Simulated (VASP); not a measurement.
# HgTe (P3_121) in VASP: single point with PBEsol

Aim: the single point of HgTe with PBEsol.

All numbers are computed with VASP 6.6.1; they aren't measurements. Logs are shortened: lines on timing, memory, paths and dates and some standing lists are left out, and cuts for length are marked.

### 1 The cell of the first run

Symmetry: P3_121, No. 152, trigonal system. The conventional cell has a = 4.655 Å, b = 4.655 Å, c = 10.423 Å, α = 90.00°, β = 90.00°, γ = 120.00°. Within 3.7 Å of Hg (site symmetry 2) lie 6 Te at 2.72 to 3.69 Å. Te (site symmetry 2) has 6 Hg at 2.72 to 3.69 Å within 3.7 Å.

### 2 Single point, PBEsol

Input file INCAR:

```
SYSTEM = HgTe
PREC = Accurate
ENCUT = 500
EDIFF = 1E-6
ISMEAR = 0
SIGMA = 0.01
LREAL = .FALSE.
LASPH = .TRUE.
NELM = 120
ALGO = Normal
ISIF = 2
LWAVE = .FALSE.
LCHARG = .FALSE.
GGA = PS
NBANDS = 36
GGA_COMPAT = .FALSE.
```

Input file KPOINTS:

```
Automatic mesh
0
G
  6 6 2
  0 0 0
```

Input file POSCAR:

```
HgTe
1.0
    4.6554375000      0.0000000000      0.0000000000
   -2.3277187500      4.0317271400      0.0000000000
    0.0000000000      0.0000000000     10.4231886400
Hg Te
3 3
Direct
    0.3161415311      0.3161415308      0.0000000000
    0.0000000002      0.6838584692      0.6666666699
    0.6838584709      0.0000000000      0.3333333301
    0.4855709514      0.4855709506      0.5000000000
   -0.0000000013      0.5144290494      0.1666666699
    0.5144290499      0.0000000000      0.8333333301
```

Potentials or basis: VASP PAW PBE potentials, release 64 (Hg, Te).

Command:

```sh
$ cat potpaw_PBE.64/Hg/POTCAR potpaw_PBE.64/Te/POTCAR > POTCAR
$ mpirun -np 1 vasp_std > vasp.out
```

OUTCAR:

```text
SYSTEM = HgTe
   PREC = Accurate
   ENCUT = 500
   EDIFF = 1E-6
   ISMEAR = 0
   LREAL = .FALSE.
   LASPH = .TRUE.
   NELM = 120
   ISIF = 2
   GGA = PS

 ion  position               nearest neighbor table
   1  0.316  0.316  0.000-   6 2.72   5 2.72   5 3.33   6 3.33   5 3.69   6 3.69
   2  0.000  0.684  0.667-   6 2.72   4 2.72   6 3.33   4 3.33   6 3.69   4 3.69
   3  0.684  0.000  0.333-   5 2.72   4 2.72   5 3.33   4 3.33   5 3.69   4 3.69
   4  0.486  0.486  0.500-   2 2.72   3 2.72   2 3.33   3 3.33   3 3.69   2 3.69
   5  1.000  0.514  0.167-   3 2.72   1 2.72   3 3.33   1 3.33   3 3.69   1 3.69
   6  0.514  0.000  0.833-   2 2.72   1 2.72   2 3.33   1 3.33   2 3.69   1 3.69

  LATTYP: Found a hexagonal cell.
 ALAT       =     4.6554375000
 C/A-ratio  =     2.2389278430

  Lattice vectors:

 A1 = (   4.6554375000,   0.0000000000,   0.0000000000)
 A2 = (  -2.3277187500,   4.0317271400,   0.0000000000)
 A3 = (   0.0000000000,   0.0000000000,  10.4231886400)

Analysis of symmetry for initial positions (statically):
=====================================================================
 Subroutine PRICEL returns:
 Original cell was already a primitive cell.

 Routine SETGRP: Setting up the symmetry group for a
 hexagonal supercell.

 Subroutine GETGRP returns: Found  6 space group operations
 (whereof  2 operations were pure point group operations)
 out of a pool of 24 trial point group operations.

The static configuration has the point symmetry C_2 .
 The point group associated with its full space group is D_3 .

Analysis of symmetry for dynamics (positions and initial velocities):
=====================================================================
 Subroutine PRICEL returns:
 Original cell was already a primitive cell.

 Routine SETGRP: Setting up the symmetry group for a
 hexagonal supercell.

 Subroutine GETGRP returns: Found  6 space group operations
 (whereof  2 operations were pure point group operations)
 out of a pool of 24 trial point group operations.

The dynamic configuration has the point symmetry C_2 .
 The point group associated with its full space group is D_3 .

 Subroutine INISYM returns: Found  6 space group operations
 (whereof  2 operations are pure point group operations),
 and found     1 'primitive' translations

----------------------------------------------------------------------------------------

                                     Primitive cell

  volume of cell :     195.6376

  direct lattice vectors                    reciprocal lattice vectors
     4.655437500  0.000000000  0.000000000     0.214802583  0.124016329  0.000000000
    -2.327718750  4.031727140  0.000000000     0.000000000  0.248032658  0.000000000
     0.000000000  0.000000000 10.423188640     0.000000000  0.000000000  0.095939931

  length of vectors
     4.655437500  4.655437499 10.423188640     0.248032658  0.248032658  0.095939931

  position of ions in fractional coordinates (direct lattice)
     0.316141531  0.316141531  0.000000000
     0.000000000  0.683858469  0.666666670
     0.683858471  0.000000000  0.333333330
     0.485570951  0.485570951  0.500000000
     0.999999999  0.514429049  0.166666670
     0.514429050  0.000000000  0.833333330

  ion indices of the primitive-cell ions
   primitive index   ion index
                 1           1
                 2           2
                 3           3
                 4           4
                 5           5
                 6           6

----------------------------------------------------------------------------------------

 KPOINTS: Automatic mesh

Automatic generation of k-mesh.
 Grid dimensions read from file:
 generate k-points for:    6    6    2

 Generating k-lattice:

  Cartesian coordinates                     Fractional coordinates (reciprocal lattice)
     0.035800431  0.020669388  0.000000000     0.166666667 -0.000000000  0.000000000
     0.000000000  0.041338776  0.000000000     0.000000000  0.166666667  0.000000000
     0.000000000  0.000000000  0.047969966     0.000000000  0.000000000  0.500000000

  Length of vectors
     0.041338776  0.041338776  0.047969966

  Shift w.r.t. Gamma in fractional coordinates (k-lattice)
     0.000000000  0.000000000  0.000000000

 Subroutine IBZKPT returns following result:
 ===========================================

 Found     14 irreducible k-points:

 Following reciprocal coordinates:
            Coordinates               Weight
  0.000000  0.000000  0.000000      1.000000
  0.166667 -0.000000  0.000000      6.000000
  0.333333 -0.000000  0.000000      6.000000
  0.500000 -0.000000  0.000000      3.000000
  0.166667  0.166667  0.000000      6.000000
  0.333333  0.166667  0.000000     12.000000
  0.333333  0.333333  0.000000      2.000000
  0.000000  0.000000  0.500000      1.000000
  0.166667 -0.000000  0.500000      6.000000
  0.333333 -0.000000  0.500000      6.000000
  0.500000 -0.000000  0.500000      3.000000
  0.166667  0.166667  0.500000      6.000000
  0.333333  0.166667  0.500000     12.000000
  0.333333  0.333333  0.500000      2.000000
   k-points           NKPTS =     14   k-points in BZ     NKDIM =     14   number of bands    NBANDS=     36
   number of dos      NEDOS =    301   number of ions     NIONS =      6
   total plane-waves  NPLWV = 103680
   dimension x,y,z NGX =    36 NGY =   36 NGZ =   80
   dimension x,y,z NGXF=    72 NGYF=   72 NGZF=  160
   ions per type =               3   3
   NGX,Y,Z   is equivalent  to a cutoff of  12.86, 12.86, 12.76 a.u.
   NGXF,Y,Z  is equivalent  to a cutoff of  25.71, 25.71, 25.52 a.u.
 SYSTEM =  HgTe
   PREC   = accura    normal or accurate (medium, high low for compatibility)
   ISTART =      0    job   : 0-new  1-cont  2-samecut
   ICHARG =      2    charge: 1-file 2-atom 10-const
   ISPIN  =      1    spin polarized calculation?
   LNONCOLLINEAR =      F non collinear calculations
   LSORBIT =      F    spin-orbit coupling
   LASPH  =      T    aspherical Exc in radial PAW
   ENCUT  =  500.0 eV  36.75 Ry    6.06 a.u.   8.49  8.49 19.00*2*pi/ulx,y,z
   NELM   =    120;   NELMIN=  2; NELMDL= -5     # of ELM steps
   EDIFF  = 0.1E-05   stopping-criterion for ELM
   LREAL  =      F    real-space projection
   EDIFFG = 0.1E-04   stopping-criterion for IOM
   NSW    =      0    number of steps for IOM
   IBRION =     -1    ionic relax: 0-MD 1-quasi-New 2-CG
   NFREE  =      0    steps in history (QN), initial steepest desc. (CG)
   ISIF   =      2    stress and relaxation
   ISYM   =      2    0-nonsym 1-usesym 2-fastsym
   POTIM  = 0.5000    time-step for ionic-motion
   TEBEG  =    0.0;   TEEND  =   0.0 temperature during run
   PSTRESS=    0.0 pullay stress
   NELECT =      54.0000    total number of electrons
   NUPDOWN=      -1.0000    fix difference up-down
   EMIN   =  10.00;   EMAX   =-10.00  energy-range for DOS
   EFERMI =   0.00;   METHOD = LEGACY
   ISMEAR =     0;   SIGMA  =   0.01  broadening in eV -4-tet -1-fermi 0-gaus
   EFERMI_NEDOS =   21; number of points for ismear=-14 and -15
   IALGO  =     38    algorithm
   IMIX   =      4    mixing-type and parameters
     AMIX     =   0.40;   BMIX     =  1.00
     AMIX_MAG =   1.60;   BMIX_MAG =  1.00
  volume/ion in A,a.u.               =      32.61       220.04
  Fermi-wavevector in a.u.,A,eV,Ry     =   1.065914  2.014285 15.458556  1.136172
  Thomas-Fermi vector in A             =   2.201481
   LORBIT       =      0    0 simple, 1 ext, 2 COOP (PROOUT), +10 PAW based schemes
   GGA     = PS    functional components
   LHFCALC =     F    Hartree Fock is set to
   AEXX    =    0.0000 exact exchange contribution
   IVDW    =     0    specifies the selected vdW correction
   LEPSILON=     F    determine dielectric tensor
   LRPA    =     F    only Hartree local field effects (RPA)
 non-spin polarized calculation
 Gauss-broadening in eV      SIGMA  =   0.01
  energy-cutoff  :      500.00
  volume of cell :      195.64
 maximum number of plane-waves:      5018
 NGX is ok and might be reduce to    36
   NGX = 17   NGY = 17   NGZ = 39

 number of electron      53.9999996 magnetization

 Free energy of the ion-electron system (eV)
  ---------------------------------------------------
  ext. energy  EPLUGINS =         0.00000000
  ---------------------------------------------------
  free energy    TOTEN  =       -12.75811899 eV

  energy without entropy =      -12.75811899  energy(sigma->0) =      -12.75811899

 E-fermi :   3.1901     XC(G=0):  -9.2872

 val. band max:        3.1024743991   @ k =   0.0000   0.0000   0.5000
 cond. band min:       3.6931348419   @ k =   0.0000   0.0000   0.0000
 fundamental gap:      0.5906604428
 Fermi energy:         3.1900760978

 k-point     1 :       0.0000    0.0000    0.0000
  band No.  band energies     occupation
      1      -8.8055      2.00000
      2      -7.9564      2.00000
      3      -7.9564      2.00000
      4      -4.1735      2.00000
      5      -4.1735      2.00000
      6      -3.9008      2.00000
[... 28 lines left out ...]
     35       7.5754      0.00000
     36       8.3164      0.00000

 k-point     2 :       0.1667   -0.0000    0.0000
  band No.  band energies     occupation
      1      -8.6779      2.00000
      2      -7.9376      2.00000
      3      -7.9023      2.00000
      4      -4.2014      2.00000
      5      -4.1862      2.00000
      6      -3.8750      2.00000
[... 28 lines left out ...]
     35       7.7951      0.00000
     36       8.2918      0.00000

 k-point     3 :       0.3333   -0.0000    0.0000
  band No.  band energies     occupation
      1      -8.3757      2.00000
      2      -7.9241      2.00000
      3      -7.7897      2.00000
      4      -4.1940      2.00000
      5      -4.1579      2.00000
      6      -3.8738      2.00000
[... 28 lines left out ...]
     35       8.5988      0.00000
     36       9.0127      0.00000
[... 352 lines left out ...]
 k-point    13 :       0.3333    0.1667    0.5000
  band No.  band energies     occupation
      1      -8.1273      2.00000
      2      -8.0313      2.00000
      3      -7.7000      2.00000
      4      -4.4280      2.00000
      5      -3.8396      2.00000
      6      -3.7915      2.00000
[... 28 lines left out ...]
     35       8.5518      0.00000
     36       9.2196      0.00000

 k-point    14 :       0.3333    0.3333    0.5000
  band No.  band energies     occupation
      1      -8.0017      2.00000
      2      -8.0017      2.00000
      3      -7.7419      2.00000
      4      -4.4191      2.00000
      5      -3.7792      2.00000
      6      -3.7792      2.00000
[... 28 lines left out ...]
     35       8.9608      0.00000
     36       8.9608      0.00000

------------------------ aborting loop because EDIFF is reached ----------------------------------------

  FORCE on cell =-STRESS in cart. coord.  units (eV):
  Direction    XX          YY          ZZ          XY          YZ          ZX
  --------------------------------------------------------------------------------------
  -------------------------------------------------------------------------------------
  Total       -1.7833824     -1.7833824     -2.1187008     -0.0000000      0.0000000     -0.0000000
  in kB      -14.6050425    -14.6050425    -17.3511390     -0.0000000      0.0000000     -0.0000000
  external PRESSURE =     -15.5204080 kB  Pullay stress =       0.0000000 kB

 VOLUME and BASIS-vectors are now :
 -----------------------------------------------------------------------------
  energy-cutoff  :      500.00
  volume of cell :      195.64
      direct lattice vectors                 reciprocal lattice vectors
     4.655437500  0.000000000  0.000000000     0.214802583  0.124016329  0.000000000
    -2.327718750  4.031727140  0.000000000     0.000000000  0.248032658  0.000000000
     0.000000000  0.000000000 10.423188640     0.000000000  0.000000000  0.095939931

 POSITION                                       TOTAL-FORCE (eV/Angst)
 -----------------------------------------------------------------------------------
      0.73589      1.27460      0.00000         0.013285      0.023010     -0.000000
     -1.59183      2.75713      6.94879         0.013285     -0.023010      0.000000
      3.18366      0.00000      3.47440        -0.026570      0.000000      0.000000
      1.13027      1.95769      5.21159        -0.011040     -0.019122     -0.000000
      3.45799      2.07404      1.73720        -0.011040      0.019122     -0.000000
      2.39489      0.00000      8.68599         0.022080      0.000000      0.000000
 -----------------------------------------------------------------------------------
    total drift:                                0.000012     -0.000008      0.000000

  FREE ENERGIE OF THE ION-ELECTRON SYSTEM (eV)
  ---------------------------------------------------
  free  energy   TOTEN  =       -12.7581189875 eV

  energy  without entropy=      -12.7581189875  energy(sigma->0) =      -12.75811899
```

Wall time 97 s (1 thread of Intel Xeon 8481C, shared host); peak memory 0.34 GiB.

Results:

```
Free energy            : -12.7581 eV
Pressure               : -1.6 GPa
Largest force          : 0.027 eV/Å
Band gap on the k mesh : 0.59 eV (least direct gap 0.77 eV)
```

Forces in eV/Å, atoms in the order of the input:
```
Hg   0.013  0.023  0.000
Hg   0.013 -0.023  0.000
Hg  -0.027  0.000  0.000
Te  -0.011 -0.019  0.000
Te  -0.011  0.019  0.000
Te   0.022  0.000  0.000
```

Caveat: the PAW data sets were made with another functional, which shifts forces and pressure a little; spin-orbit coupling is left out, which moves the levels of the heavy elements. A k mesh can miss the band edges.
